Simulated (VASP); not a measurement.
# P in VASP: a series of runs

Runs on P. Level: PBEsol. Tasks: single point.

Program: VASP 6.6.1. These are calculated values, not measurements. Logs are shortened: lines on timing, memory, paths and dates and some standing lists are left out, and cuts for length are marked.

## 1. The cell of the first run

The cell holds a slab with vacuum, 4 atoms: a = 3.022 Å, b = 32.085 Å, c = 4.437 Å, α = 90.00°, β = 90.00°, γ = 90.00°.

## 2. Single point, PBEsol (strain -0.080 along x and y, +0.000 along z)

INCAR

```
SYSTEM = P
PREC     = Accurate       ! precision mode
ENCUT    = 520            ! plane-wave cutoff, eV
EDIFF    = 1E-6           ! SCF threshold, eV
ISMEAR   = 0              ! smearing method
SIGMA    = 0.05           ! smearing width, eV
LREAL    = .FALSE.        ! projectors in reciprocal space
LASPH    = .TRUE.         ! aspherical terms in the spheres
NELM     = 60             ! most SCF steps
ALGO     = Normal         ! electronic algorithm
ISIF     = 2              ! what is computed and relaxed
LWAVE    = .FALSE.        ! write WAVECAR
LCHARG   = .FALSE.        ! write CHGCAR
GGA      = PS             ! functional
NBANDS   = 18             ! bands
```

KPOINTS

```
Automatic mesh
0
G
  8 1 6
  0 0 0
```

POSCAR

```
P
1.0
    3.0216177471      0.0000000000      0.0000000000
    0.0000000000     32.0847673518      0.0000000000
    0.0000000000      0.0000000000      4.4369101505
P
4
Direct
    0.0000000000      0.9696876239      0.5826201324
    0.0000000000      0.0303123761      0.4173798676
    0.5000000000      0.0303123761      0.0826201324
    0.5000000000      0.9696876239      0.9173798676
```

Potentials or basis: VASP PAW PBE potentials, release 64 (P).

Launch:

```sh
> cat potpaw_PBE.64/P/POTCAR > POTCAR
> mpirun -np 1 vasp_std > vasp.out
```

OUTCAR:

```text
SYSTEM = P
   PREC = Accurate
   ENCUT = 520
   EDIFF = 1E-6
   ISMEAR = 0
   LREAL = .FALSE.
   LASPH = .TRUE.
   NELM = 60
   ISIF = 2
   GGA = PS

 ion  position               nearest neighbor table
   1  0.000  0.970  0.583-   2 2.08   4 2.12   4 2.12
   2  0.000  0.030  0.417-   1 2.08   3 2.12   3 2.12
   3  0.500  0.030  0.083-   4 2.08   2 2.12   2 2.12
   4  0.500  0.970  0.917-   3 2.08   1 2.12   1 2.12

  LATTYP: Found a simple orthorhombic cell.
 ALAT       =     3.0216177471
 B/A-ratio  =     1.4683889631
 C/A-ratio  =    10.6184071041

  Lattice vectors:

 A1 = (  -3.0216177471,   0.0000000000,   0.0000000000)
 A2 = (   0.0000000000,   0.0000000000,   4.4369101505)
 A3 = (   0.0000000000,  32.0847673518,   0.0000000000)

Analysis of symmetry for initial positions (statically):
=====================================================================
 Subroutine PRICEL returns:
 Original cell was already a primitive cell.

 Routine SETGRP: Setting up the symmetry group for a
 simple orthorhombic supercell.

 Subroutine GETGRP returns: Found  8 space group operations
 (whereof  4 operations were pure point group operations)
 out of a pool of  8 trial point group operations.

The static configuration has the point symmetry C_2h.
 The point group associated with its full space group is D_2h.

Analysis of symmetry for dynamics (positions and initial velocities):
=====================================================================
 Subroutine PRICEL returns:
 Original cell was already a primitive cell.

 Routine SETGRP: Setting up the symmetry group for a
 simple orthorhombic supercell.

 Subroutine GETGRP returns: Found  8 space group operations
 (whereof  4 operations were pure point group operations)
 out of a pool of  8 trial point group operations.

The dynamic configuration has the point symmetry C_2h.
 The point group associated with its full space group is D_2h.

 Subroutine INISYM returns: Found  8 space group operations
 (whereof  4 operations are pure point group operations),
 and found     1 'primitive' translations

----------------------------------------------------------------------------------------

                                     Primitive cell

  volume of cell :     430.1491

  direct lattice vectors                    reciprocal lattice vectors
     3.021617747  0.000000000  0.000000000     0.330948546  0.000000000  0.000000000
     0.000000000 32.084767352  0.000000000     0.000000000  0.031167438  0.000000000
     0.000000000  0.000000000  4.436910151     0.000000000  0.000000000  0.225382071

  length of vectors
     3.021617747 32.084767352  4.436910151     0.330948546  0.031167438  0.225382071

  position of ions in fractional coordinates (direct lattice)
     0.000000000  0.969687624  0.582620132
     0.000000000  0.030312376  0.417379868
     0.500000000  0.030312376  0.082620132
     0.500000000  0.969687624  0.917379868

  ion indices of the primitive-cell ions
   primitive index   ion index
                 1           1
                 2           2
                 3           3
                 4           4

----------------------------------------------------------------------------------------

 KPOINTS: Automatic mesh

Automatic generation of k-mesh.
 Grid dimensions read from file:
 generate k-points for:    8    1    6

 Generating k-lattice:

  Cartesian coordinates                     Fractional coordinates (reciprocal lattice)
     0.041368568  0.000000000  0.000000000     0.125000000  0.000000000  0.000000000
     0.000000000  0.031167438  0.000000000     0.000000000  1.000000000  0.000000000
     0.000000000  0.000000000  0.037563679     0.000000000  0.000000000  0.166666667

  Length of vectors
     0.041368568  0.031167438  0.037563679

  Shift w.r.t. Gamma in fractional coordinates (k-lattice)
     0.000000000  0.000000000  0.000000000

 Subroutine IBZKPT returns following result:
 ===========================================

 Found     20 irreducible k-points:

 Following reciprocal coordinates:
            Coordinates               Weight
  0.000000  0.000000  0.000000      1.000000
  0.125000  0.000000  0.000000      2.000000
  0.250000  0.000000  0.000000      2.000000
  0.375000  0.000000  0.000000      2.000000
  0.500000  0.000000  0.000000      1.000000
  0.000000  0.000000  0.166667      2.000000
[... 12 lines left out ...]
  0.375000  0.000000  0.500000      2.000000
  0.500000  0.000000  0.500000      1.000000
   k-points           NKPTS =     20   k-points in BZ     NKDIM =     20   number of bands    NBANDS=     18
   number of dos      NEDOS =    301   number of ions     NIONS =      4
   total plane-waves  NPLWV = 207360
   dimension x,y,z NGX =    24 NGY =  240 NGZ =   36
   dimension x,y,z NGXF=    48 NGYF=  480 NGZF=   72
   ions per type =               4
   NGX,Y,Z   is equivalent  to a cutoff of  13.20, 12.44, 13.49 a.u.
   NGXF,Y,Z  is equivalent  to a cutoff of  26.41, 24.87, 26.98 a.u.
 SYSTEM =  P
   PREC   = accura    normal or accurate (medium, high low for compatibility)
   ISTART =      0    job   : 0-new  1-cont  2-samecut
   ICHARG =      2    charge: 1-file 2-atom 10-const
   ISPIN  =      1    spin polarized calculation?
   LNONCOLLINEAR =      F non collinear calculations
   LSORBIT =      F    spin-orbit coupling
   LASPH  =      T    aspherical Exc in radial PAW
   ENCUT  =  520.0 eV  38.22 Ry    6.18 a.u.   5.62 59.66  8.25*2*pi/ulx,y,z
   NELM   =     60;   NELMIN=  2; NELMDL= -5     # of ELM steps
   EDIFF  = 0.1E-05   stopping-criterion for ELM
   LREAL  =      F    real-space projection
   EDIFFG = 0.1E-04   stopping-criterion for IOM
   NSW    =      0    number of steps for IOM
   IBRION =     -1    ionic relax: 0-MD 1-quasi-New 2-CG
   NFREE  =      0    steps in history (QN), initial steepest desc. (CG)
   ISIF   =      2    stress and relaxation
   ISYM   =      2    0-nonsym 1-usesym 2-fastsym
   POTIM  = 0.5000    time-step for ionic-motion
   TEBEG  =    0.0;   TEEND  =   0.0 temperature during run
   PSTRESS=    0.0 pullay stress
   NELECT =      20.0000    total number of electrons
   NUPDOWN=      -1.0000    fix difference up-down
   EMIN   =  10.00;   EMAX   =-10.00  energy-range for DOS
   EFERMI =   0.00;   METHOD = LEGACY
   ISMEAR =     0;   SIGMA  =   0.05  broadening in eV -4-tet -1-fermi 0-gaus
   EFERMI_NEDOS =   21; number of points for ismear=-14 and -15
   IALGO  =     38    algorithm
   IMIX   =      4    mixing-type and parameters
     AMIX     =   0.40;   BMIX     =  1.00
     AMIX_MAG =   1.60;   BMIX_MAG =  1.00
  volume/ion in A,a.u.               =     107.54       725.70
  Fermi-wavevector in a.u.,A,eV,Ry     =   0.588679  1.112442  4.715002  0.346543
  Thomas-Fermi vector in A             =   1.636037
   LORBIT       =      0    0 simple, 1 ext, 2 COOP (PROOUT), +10 PAW based schemes
   GGA     = PS    functional components
   LHFCALC =     F    Hartree Fock is set to
   AEXX    =    0.0000 exact exchange contribution
   IVDW    =     0    specifies the selected vdW correction
   LEPSILON=     F    determine dielectric tensor
   LRPA    =     F    only Hartree local field effects (RPA)
 non-spin polarized calculation
 Gauss-broadening in eV      SIGMA  =   0.05
  energy-cutoff  :      520.00
  volume of cell :      430.15
 maximum number of plane-waves:     11668
 NGX is ok and might be reduce to    24

 number of electron      20.0000002 magnetization

 Free energy of the ion-electron system (eV)
  ---------------------------------------------------
  ext. energy  EPLUGINS =         0.00000000
  ---------------------------------------------------
  free energy    TOTEN  =       -22.10838705 eV

  energy without entropy =      -22.10838705  energy(sigma->0) =      -22.10838705

 E-fermi :  -2.8355     XC(G=0):  -1.9841

 val. band max:       -3.0603651427   @ k =   0.1250   0.0000   0.0000
 cond. band min:      -2.3356981367   @ k =   0.3750   0.0000   0.0000
 fundamental gap:      0.7246670059
 Fermi energy:        -2.8354513597

 k-point     1 :       0.0000    0.0000    0.0000
  band No.  band energies     occupation
      1     -19.5580      2.00000
      2     -16.3105      2.00000
      3     -13.1446      2.00000
      4      -9.6408      2.00000
      5      -8.9202      2.00000
      6      -7.5017      2.00000
[... 10 lines left out ...]
     17       1.9694      0.00000
     18       2.0942      0.00000

 k-point     2 :       0.1250    0.0000    0.0000
  band No.  band energies     occupation
      1     -19.3308      2.00000
      2     -16.0761      2.00000
      3     -13.1128      2.00000
      4      -9.4660      2.00000
      5      -8.7074      2.00000
      6      -7.4362      2.00000
[... 10 lines left out ...]
     17       2.3411      0.00000
     18       2.3744      0.00000

 k-point     3 :       0.2500    0.0000    0.0000
  band No.  band energies     occupation
      1     -18.6555      2.00000
      2     -15.3756      2.00000
      3     -13.3303      2.00000
      4      -9.1878      2.00000
      5      -8.9962      2.00000
      6      -8.3963      2.00000
[... 10 lines left out ...]
     17       2.4992      0.00000
     18       2.9980      0.00000

 k-point     4 :       0.3750    0.0000    0.0000
  band No.  band energies     occupation
      1     -17.5560      2.00000
      2     -14.4758      2.00000
      3     -14.2182      2.00000
      4     -10.6270      2.00000
      5      -9.4891      2.00000
      6      -8.5345      2.00000
[... 10 lines left out ...]
     17       3.3905      0.00000
     18       3.4773      0.00000

 k-point     5 :       0.5000    0.0000    0.0000
  band No.  band energies     occupation
      1     -16.0958      2.00000
      2     -16.0958      2.00000
      3     -12.6220      2.00000
      4     -12.6220      2.00000
      5      -8.8348      2.00000
      6      -8.8348      2.00000
[... 10 lines left out ...]
     17       3.7075      0.00000
     18       3.7075      0.00000

 k-point     6 :       0.0000    0.0000    0.1667
  band No.  band energies     occupation
      1     -19.3970      2.00000
      2     -16.5896      2.00000
      3     -13.2105      2.00000
      4     -10.1661      2.00000
      5      -8.1609      2.00000
      6      -7.5579      2.00000
[... 223 lines left out ...]
 k-point    17 :       0.1250    0.0000    0.5000
  band No.  band energies     occupation
      1     -17.9762      2.00000
      2     -17.9762      2.00000
      3     -12.1318      2.00000
      4     -12.1318      2.00000
      5      -6.8423      2.00000
      6      -6.8423      2.00000
[... 10 lines left out ...]
     17       3.0353      0.00000
     18       3.0353      0.00000

 k-point    18 :       0.2500    0.0000    0.5000
  band No.  band energies     occupation
      1     -17.3305      2.00000
      2     -17.3305      2.00000
      3     -11.8003      2.00000
      4     -11.8003      2.00000
      5      -8.9843      2.00000
      6      -8.9843      2.00000
[... 10 lines left out ...]
     17       3.9674      0.00000
     18       3.9674      0.00000

 k-point    19 :       0.3750    0.0000    0.5000
  band No.  band energies     occupation
      1     -16.3417      2.00000
      2     -16.3417      2.00000
      3     -12.4224      2.00000
      4     -12.4224      2.00000
      5      -9.5387      2.00000
      6      -9.5387      2.00000
[... 10 lines left out ...]
     17       3.7554      0.00000
     18       3.7554      0.00000

 k-point    20 :       0.5000    0.0000    0.5000
  band No.  band energies     occupation
      1     -15.5847      2.00000
      2     -15.5847      2.00000
      3     -13.3694      2.00000
      4     -13.3694      2.00000
      5      -8.6617      2.00000
      6      -8.6617      2.00000
[... 10 lines left out ...]
     17       3.6571      0.00000
     18       3.6571      0.00000

------------------------ aborting loop because EDIFF is reached ----------------------------------------

  FORCE on cell =-STRESS in cart. coord.  units (eV):
  Direction    XX          YY          ZZ          XY          YZ          ZX
  --------------------------------------------------------------------------------------
  -------------------------------------------------------------------------------------
  Total       10.6907678      7.9373155      4.8714840      0.0000000      0.0000000      0.0000000
  in kB       39.8199243     29.5641348     18.1448262      0.0000000      0.0000000      0.0000000
  external PRESSURE =      29.1762951 kB  Pullay stress =       0.0000000 kB

 VOLUME and BASIS-vectors are now :
 -----------------------------------------------------------------------------
  energy-cutoff  :      520.00
  volume of cell :      430.15
      direct lattice vectors                 reciprocal lattice vectors
     3.021617747  0.000000000  0.000000000     0.330948546  0.000000000  0.000000000
     0.000000000 32.084767352  0.000000000     0.000000000  0.031167438  0.000000000
     0.000000000  0.000000000  4.436910151     0.000000000  0.000000000  0.225382071

 POSITION                                       TOTAL-FORCE (eV/Angst)
 -----------------------------------------------------------------------------------
      0.00000     31.11220      2.58503         0.000000     -2.045340     -0.135236
      0.00000      0.97257      1.85188         0.000000      2.045340      0.135236
      1.51081      0.97257      0.36658         0.000000      2.045340     -0.135236
      1.51081     31.11220      4.07033         0.000000     -2.045340      0.135236
 -----------------------------------------------------------------------------------
    total drift:                               -0.000000      0.000000     -0.000000

  FREE ENERGIE OF THE ION-ELECTRON SYSTEM (eV)
  ---------------------------------------------------
  free  energy   TOTEN  =       -22.1083870487 eV

  energy  without entropy=      -22.1083870487  energy(sigma->0) =      -22.10838705
```

Wall time 3.2 min (1 thread of Intel Xeon Platinum 8488C (Sapphire Rapids), shared host); peak memory 0.5 GiB.

Results:

* Free energy: -22.1084 eV
* Largest force: 2.050 eV/Å
* Band gap on the k mesh: 0.72 eV (least direct gap 1.08 eV)

Forces in eV/Å, atoms in the order of the input:
```
P    0.000 -2.045 -0.135
P    0.000  2.045  0.135
P    0.000  2.045 -0.135
P    0.000 -2.045  0.135
```

Caveat: the cell differs from its parent crystal (strain -0.080 along x and y, +0.000 along z); there is no dipole correction, which matters where the two faces differ; the PAW data sets were made with another functional, which shifts forces and pressure a little.

(Part 1 of 2 ends here.)
